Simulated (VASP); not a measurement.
# WSe2 in VASP: single point with PBEsol+D4

Aim: the single point of WSe2 with PBEsol+D4.

All numbers are computed with VASP 6.6.1; they aren't measurements. Logs are shortened: lines on timing, memory, paths and dates and some standing lists are left out, and cuts for length are marked.

### Step 1. The cell of the first run

The cell holds a slab with vacuum, 3 atoms: a = 3.294 Å, b = 3.294 Å, c = 24.420 Å, α = 90.00°, β = 90.00°, γ = 120.00°.

### Step 2. Single point, PBEsol+D4

The input, INCAR:

```
SYSTEM = WSe2
PREC = Accurate ; ENCUT = 400
EDIFF = 1E-6 ; ISMEAR = 0
SIGMA = 0.04 ; LREAL = .FALSE.
LASPH = .TRUE. ; NELM = 120
ALGO = Normal ; ISIF = 2
LWAVE = .FALSE. ; LCHARG = .FALSE.
LDIPOL = .TRUE. ; IDIPOL = 3
DIPOL = 0.5 0.5 0.384 ; GGA = PS
IVDW = 13 ; NBANDS = 20
GGA_COMPAT = .FALSE. ; NELMDL = -8
```

The input, KPOINTS:

```
regular mesh
0
G
  12 12 1
  0 0 0
```

The input, POSCAR:

```
WSe2
1.0
    3.2936230751      0.0000000000      0.0000000000
   -1.6468115375      2.8523612536      0.0000000000
    0.0000000000      0.0000000000     24.4200000000
Se W
2 1
Direct
    0.6666666667      0.3333333333      0.3163962708
    0.6666666667      0.3333333333      0.4524574170
    0.3333333333      0.6666666667      0.3844144584
```

Potentials or basis: VASP PAW PBE potentials, release 64 (Se, W_sv).

Launch:

```console
> cat potpaw_PBE.64/Se/POTCAR potpaw_PBE.64/W_sv/POTCAR > POTCAR
> mpirun -np 1 vasp_std > vasp.out
```

OUTCAR:

```text
SYSTEM = WSe2
   PREC = Accurate
   ENCUT = 400
   EDIFF = 1E-6
   ISMEAR = 0
   LREAL = .FALSE.
   LASPH = .TRUE.
   NELM = 120
   ISIF = 2
   GGA = PS
   IVDW = 13
   NELMDL = -8

 ion  position               nearest neighbor table
   1  0.667  0.333  0.316-   3 2.52   3 2.52   3 2.52
   2  0.667  0.333  0.452-   3 2.53   3 2.53   3 2.53
   3  0.333  0.667  0.384-   1 2.52   1 2.52   1 2.52   2 2.53   2 2.53   2 2.53

  LATTYP: Found a hexagonal cell.
 ALAT       =     3.2936230751
 C/A-ratio  =     7.4143274574

  Lattice vectors:

 A1 = (   3.2936230751,   0.0000000000,   0.0000000000)
 A2 = (  -1.6468115375,   2.8523612536,   0.0000000000)
 A3 = (   0.0000000000,   0.0000000000,  24.4200000000)

Analysis of symmetry for initial positions (statically):
=====================================================================
 Subroutine PRICEL returns:
 Original cell was already a primitive cell.

 Routine SETGRP: Setting up the symmetry group for a
 hexagonal supercell.

 Subroutine GETGRP returns: Found  6 space group operations
 (whereof  6 operations were pure point group operations)
 out of a pool of 24 trial point group operations.

The static configuration has the point symmetry C_3v.

Analysis of symmetry for dynamics (positions and initial velocities):
=====================================================================
 Subroutine PRICEL returns:
 Original cell was already a primitive cell.

 Routine SETGRP: Setting up the symmetry group for a
 hexagonal supercell.

 Subroutine GETGRP returns: Found  6 space group operations
 (whereof  6 operations were pure point group operations)
 out of a pool of 24 trial point group operations.

The dynamic configuration has the point symmetry C_3v.

 Subroutine INISYM returns: Found  6 space group operations
 (whereof  6 operations are pure point group operations),
 and found     1 'primitive' translations

----------------------------------------------------------------------------------------

                                     Primitive cell

  volume of cell :     229.4162

  direct lattice vectors                    reciprocal lattice vectors
     3.293623075  0.000000000  0.000000000     0.303617013  0.175293364  0.000000000
    -1.646811538  2.852361254  0.000000000     0.000000000  0.350586728  0.000000000
     0.000000000  0.000000000 24.420000000     0.000000000  0.000000000  0.040950041

  length of vectors
     3.293623075  3.293623075 24.420000000     0.350586728  0.350586728  0.040950041

  position of ions in fractional coordinates (direct lattice)
     0.666666667  0.333333333  0.316396271
     0.666666667  0.333333333  0.452457417
     0.333333333  0.666666667  0.384414458

  ion indices of the primitive-cell ions
   primitive index   ion index
                 1           1
                 2           2
                 3           3

----------------------------------------------------------------------------------------

 KPOINTS: regular mesh

Automatic generation of k-mesh.
 Grid dimensions read from file:
 generate k-points for:   12   12    1

 Generating k-lattice:

  Cartesian coordinates                     Fractional coordinates (reciprocal lattice)
     0.025301418  0.014607780  0.000000000     0.083333333  0.000000000  0.000000000
     0.000000000  0.029215561  0.000000000     0.000000000  0.083333333  0.000000000
     0.000000000  0.000000000  0.040950041     0.000000000  0.000000000  1.000000000

  Length of vectors
     0.029215561  0.029215561  0.040950041

  Shift w.r.t. Gamma in fractional coordinates (k-lattice)
     0.000000000  0.000000000  0.000000000

 Subroutine IBZKPT returns following result:
 ===========================================

 Found     19 irreducible k-points:

 Following reciprocal coordinates:
            Coordinates               Weight
  0.000000  0.000000  0.000000      1.000000
  0.083333  0.000000  0.000000      6.000000
  0.166667  0.000000  0.000000      6.000000
  0.250000 -0.000000  0.000000      6.000000
  0.333333 -0.000000  0.000000      6.000000
  0.416667 -0.000000  0.000000      6.000000
[... 11 lines left out ...]
  0.333333  0.250000  0.000000     12.000000
  0.333333  0.333333  0.000000      2.000000
   k-points           NKPTS =     19   k-points in BZ     NKDIM =     19   number of bands    NBANDS=     20
   number of dos      NEDOS =    301   number of ions     NIONS =      3
   total plane-waves  NPLWV =  92160
   dimension x,y,z NGX =    24 NGY =   24 NGZ =  160
   dimension x,y,z NGXF=    48 NGYF=   48 NGZF=  320
   ions per type =               2   1
   NGX,Y,Z   is equivalent  to a cutoff of  12.11, 12.11, 10.89 a.u.
   NGXF,Y,Z  is equivalent  to a cutoff of  24.23, 24.23, 21.78 a.u.
 SYSTEM =  WSe2
   PREC   = accura    normal or accurate (medium, high low for compatibility)
   ISTART =      0    job   : 0-new  1-cont  2-samecut
   ICHARG =      2    charge: 1-file 2-atom 10-const
   ISPIN  =      1    spin polarized calculation?
   LNONCOLLINEAR =      F non collinear calculations
   LSORBIT =      F    spin-orbit coupling
   LASPH  =      T    aspherical Exc in radial PAW
   ENCUT  =  400.0 eV  29.40 Ry    5.42 a.u.   5.37  5.37 39.82*2*pi/ulx,y,z
   NELM   =    120;   NELMIN=  2; NELMDL= -8     # of ELM steps
   EDIFF  = 0.1E-05   stopping-criterion for ELM
   LREAL  =      F    real-space projection
   EDIFFG = 0.1E-04   stopping-criterion for IOM
   NSW    =      0    number of steps for IOM
   IBRION =     -1    ionic relax: 0-MD 1-quasi-New 2-CG
   NFREE  =      0    steps in history (QN), initial steepest desc. (CG)
   ISIF   =      2    stress and relaxation
   ISYM   =      2    0-nonsym 1-usesym 2-fastsym
   POTIM  = 0.5000    time-step for ionic-motion
   TEBEG  =    0.0;   TEEND  =   0.0 temperature during run
   PSTRESS=    0.0 pullay stress
   NELECT =      26.0000    total number of electrons
   NUPDOWN=      -1.0000    fix difference up-down
   EMIN   =  10.00;   EMAX   =-10.00  energy-range for DOS
   EFERMI =   0.00;   METHOD = LEGACY
   ISMEAR =     0;   SIGMA  =   0.04  broadening in eV -4-tet -1-fermi 0-gaus
   EFERMI_NEDOS =   21; number of points for ismear=-14 and -15
   IALGO  =     38    algorithm
   IMIX   =      4    mixing-type and parameters
     AMIX     =   0.40;   BMIX     =  1.00
     AMIX_MAG =   1.60;   BMIX_MAG =  1.00
  volume/ion in A,a.u.               =      76.47       516.06
  Fermi-wavevector in a.u.,A,eV,Ry     =   0.792242  1.497120  8.539663  0.627648
  Thomas-Fermi vector in A             =   1.897942
   LORBIT       =      0    0 simple, 1 ext, 2 COOP (PROOUT), +10 PAW based schemes
   GGA     = PS    functional components
   LHFCALC =     F    Hartree Fock is set to
   AEXX    =    0.0000 exact exchange contribution
   IVDW    =    13    specifies the selected vdW correction
   LEPSILON=     F    determine dielectric tensor
   LRPA    =     F    only Hartree local field effects (RPA)
 non-spin polarized calculation
 Gauss-broadening in eV      SIGMA  =   0.04
  energy-cutoff  :      400.00
  volume of cell :      229.42
 maximum number of plane-waves:      4213
 NGX is ok and might be reduce to    24
   NGX = 11   NGY = 11   NGZ = 79

 dipolmoment           0.000000      0.000000      0.000003 electrons x Angstroem

 number of electron      25.9999997 magnetization

 dipolmoment           0.000000      0.000000     -0.000028 electrons x Angstroem

 Free energy of the ion-electron system (eV)
  ---------------------------------------------------
  ext. energy  EPLUGINS =         0.00000000
  ---------------------------------------------------
  free energy    TOTEN  =       -23.23026346 eV

  energy without entropy =      -23.23026346  energy(sigma->0) =      -23.23026346

 E-fermi :  -2.0632     XC(G=0):  -3.2963

 val. band max:       -2.2618294881   @ k =   0.3333   0.3333   0.0000
 cond. band min:      -0.6733695423   @ k =   0.3333   0.3333   0.0000
 fundamental gap:      1.5884599458
 Fermi energy:        -2.0631515584

 k-point     1 :       0.0000    0.0000    0.0000
  band No.  band energies     occupation
      1     -76.2239      2.00000
      2     -40.4730      2.00000
      3     -40.3471      2.00000
      4     -40.3471      2.00000
      5     -17.1001      2.00000
      6     -15.7796      2.00000
[... 12 lines left out ...]
     19       2.6255      0.00000
     20       2.9266      0.00000

 k-point     2 :       0.0833    0.0000    0.0000
  band No.  band energies     occupation
      1     -76.2232      2.00000
      2     -40.4699      2.00000
      3     -40.3629      2.00000
      4     -40.3508      2.00000
      5     -16.9946      2.00000
      6     -15.7280      2.00000
[... 12 lines left out ...]
     19       2.7632      0.00000
     20       3.1484      0.00000

 k-point     3 :       0.1667    0.0000    0.0000
  band No.  band energies     occupation
      1     -76.2213      2.00000
      2     -40.4616      2.00000
      3     -40.4060      2.00000
      4     -40.3609      2.00000
      5     -16.6922      2.00000
      6     -15.5806      2.00000
[... 12 lines left out ...]
     19       3.1521      0.00000
     20       3.5950      0.00000

 k-point     4 :       0.2500   -0.0000    0.0000
  band No.  band energies     occupation
      1     -76.2188      2.00000
      2     -40.4643      2.00000
      3     -40.4503      2.00000
      4     -40.3746      2.00000
      5     -16.2374      2.00000
      6     -15.3614      2.00000
[... 314 lines left out ...]
 k-point    18 :       0.3333    0.2500    0.0000
  band No.  band energies     occupation
      1     -76.2127      2.00000
      2     -40.5393      2.00000
      3     -40.4690      2.00000
      4     -40.4233      2.00000
      5     -14.8740      2.00000
      6     -14.7089      2.00000
[... 12 lines left out ...]
     19       4.8666      0.00000
     20       6.2096      0.00000

 k-point    19 :       0.3333    0.3333    0.0000
  band No.  band energies     occupation
      1     -76.2124      2.00000
      2     -40.5215      2.00000
      3     -40.4964      2.00000
      4     -40.4218      2.00000
      5     -14.7845      2.00000
      6     -14.6622      2.00000
[... 12 lines left out ...]
     19       4.2035      0.00000
     20       6.4602      0.00000

------------------------ aborting loop because EDIFF is reached ----------------------------------------

 vacuum level on the upper side and lower side of the slab       (xc-potential included)        -0.012        -0.011

  DFT-D4 for vdW energy calculation

  Edisp (eV):   -0.56891

  FORCE on cell =-STRESS in cart. coord.  units (eV):
  Direction    XX          YY          ZZ          XY          YZ          ZX
  --------------------------------------------------------------------------------------
  -------------------------------------------------------------------------------------
  Total      -1.03586    -1.03586     0.17816    -0.00000     0.00000     0.00000
  in kB      -7.23415    -7.23415     1.24421    -0.00000     0.00000     0.00000
  external pressure =       -4.41 kB  Pullay stress =        0.00 kB

 VOLUME and BASIS-vectors are now :
 -----------------------------------------------------------------------------
  energy-cutoff  :      400.00
  volume of cell :      229.42
      direct lattice vectors                 reciprocal lattice vectors
     3.293623075  0.000000000  0.000000000     0.303617013  0.175293364  0.000000000
    -1.646811538  2.852361254  0.000000000     0.000000000  0.350586728  0.000000000
     0.000000000  0.000000000 24.420000000     0.000000000  0.000000000  0.040950041

 POSITION                                       TOTAL-FORCE (eV/Angst)
 -----------------------------------------------------------------------------------
      1.64681      0.95079      7.72640         0.000000      0.000000     -0.064380
      1.64681      0.95079     11.04901         0.000000     -0.000000      0.055387
     -0.00000      1.90157      9.38740        -0.000000      0.000000      0.008993
 -----------------------------------------------------------------------------------
    total drift:                                0.000000     -0.000000     -0.000005

  FREE ENERGIE OF THE ION-ELECTRON SYSTEM (eV)
  ---------------------------------------------------
  free  energy   TOTEN  =       -23.7991713843 eV

  energy  without entropy=      -23.7991713843  energy(sigma->0) =      -23.79917138

 vacuum level on the upper side and lower side of the slab         2.848         2.853
```

Wall time 3.4 min (1 thread of Intel Xeon 8481C, shared host); peak memory 0.29 GiB.

What came out:

| Item | Value |
| --- | --- |
| Free energy | -23.7992 eV |
| Largest force | 0.064 eV/Å |
| Band gap on the k mesh | 1.59 eV |
| Dispersion energy per atom | -0.190 eV |

Forces on the atoms (eV/Å):
```
Se   0.000  0.000 -0.064
Se   0.000  0.000  0.055
W    0.000  0.000  0.009
```

Levels at points of the mesh, in eV from the valence-band top:
| k point | band 10 | band 11 | band 12 | band 13 | band 14 | band 15 | band 16 | band 17 |
| --- | --- | --- | --- | --- | --- | --- | --- | --- |
| (0.00, 0.00, 0.00) | -2.15 | -1.24 | -1.24 | -0.31 | 3.01 | 3.01 | 3.22 | 3.22 |
| (0.50, 0.00, 0.00) | -3.03 | -2.10 | -0.99 | -0.91 | 2.44 | 2.81 | 3.76 | 4.40 |

Caveat: the PAW data sets were made with another functional, which shifts forces and pressure a little; spin-orbit coupling is left out, which moves the levels of the heavy elements.
